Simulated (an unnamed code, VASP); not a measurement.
**Two plane-wave programs on Zn2Co**

```
Zn Co
1.0
     0.00000    2.78403    2.78403
     2.78403    0.00000    2.78403
     2.78403    2.78403    0.00000
Zn Co
2 1
Direct
  0.25000 0.25000 0.25000
  0.75000 0.75000 0.75000
  0.00000 0.00000 0.00000
```

Alike in both runs: functional r2SCAN; k mesh 14 × 14 × 14; occupations gaussian, width 0.1 eV; no spin polarisation.

The unnamed code relaxed the structure, and its values are those at the end. VASP's run is a single point on that final structure, the one shown.

```csv
,VASP,unnamed code
version,VASP 6.6.1,unnamed code
potentials or method,"VASP PAW PBE potentials, release 64 (Zn, Co)","scalar-relativistic, plane waves, PAW"
plane-wave cutoff (eV),520,500
valence electrons in the cell,33,41
```

```tsv
	VASP	unnamed code	unnamed code less VASP
gap on the k mesh at the Fermi level (eV)	none	none	-
pressure (GPa)	0.7	0.0	-0.65
```

VASP's potentials were made for PBE, not for r2SCAN. A gap of «none» marks a metal or a gap that the smearing closes. VASP's potentials hold 33 valence electrons a cell and the unnamed code's 41, so a difference there can come from the potentials and not from the codes.

Cost of the runs:

|  | unnamed code | VASP |
| --- | --- | --- |
| wall time | 51 s | not given |
| run on | 1 thread | 1 core |
| processor | Arm Neoverse V1 | Intel Xeon Platinum 8488C (Sapphire Rapids) |
| launch command | `dft run input.yaml --threads 1 --pin off --max-ram 2560MiB --backend cpu --events-out ev --progress --plain --runs-dir out` | `mpirun -np 1 vasp_std > vasp.out` |

Each time is that of a single run on a shared host, so it is rough. The unnamed code's time covers its whole relaxation, of 3 steps. The unnamed code was a development build. These times show the scale of the cost.
